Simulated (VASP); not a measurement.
HfOF: single point with PBE

The system is HfOF, a sheet with vacuum.

```
Hf O F
1.0
     3.16769    0.00000    0.00000
    -1.58385    2.74330    0.00000
     0.00000    0.00000   16.00000
Hf O F
1 1 1
Direct
  0.00000 0.00000 0.50338
  0.66667 0.33333 0.43907
  0.33333 0.66667 0.56093
```

* Program: VASP 6.6.1
* Task: single point
* Functional: PBE
* Potentials or basis: VASP PAW PBE potentials, release 64 (Hf_pv, O, F)
* Cutoff: 520 eV
* k mesh: 6 × 6 × 1
* Occupations: gaussian, width 0.1 eV
* Spin: no spin polarisation

```yaml
Largest_force: 4.860 eV/Å
Band_gap_on_the_k_mesh: zero (an odd number of electrons rules out a gap without spin polarisation)
```

Forces in eV/Å, atoms in the order of the input:
```
Hf   0.000  0.000 -4.860
O    0.000  0.000  0.599
F    0.000  0.000  4.261
```

Levels at points of the mesh, in eV from the Fermi level:
| k point | band 10 | band 11 | band 12 | band 13 | band 14 | band 15 |
| --- | --- | --- | --- | --- | --- | --- |
| (0.00, 0.00, 0.00) | -5.94 | -5.94 | -0.48 | 0.50 | 0.50 | 1.97 |
| (0.50, 0.00, 0.00) | -6.02 | -5.79 | -0.35 | 1.14 | 2.78 | 4.22 |

Wall time 35 s on 1 thread of Intel Xeon 8481C (shared host), peak memory 0.25 GiB.

Caveat: the k points lie up to 0.38 Å⁻¹ apart, too coarse for converged energies and pressures of a metal; spin-orbit coupling is left out, which moves the levels of the heavy elements; an odd number of electrons without spin polarisation forces a metal; a magnetic or distorted state may lie lower.
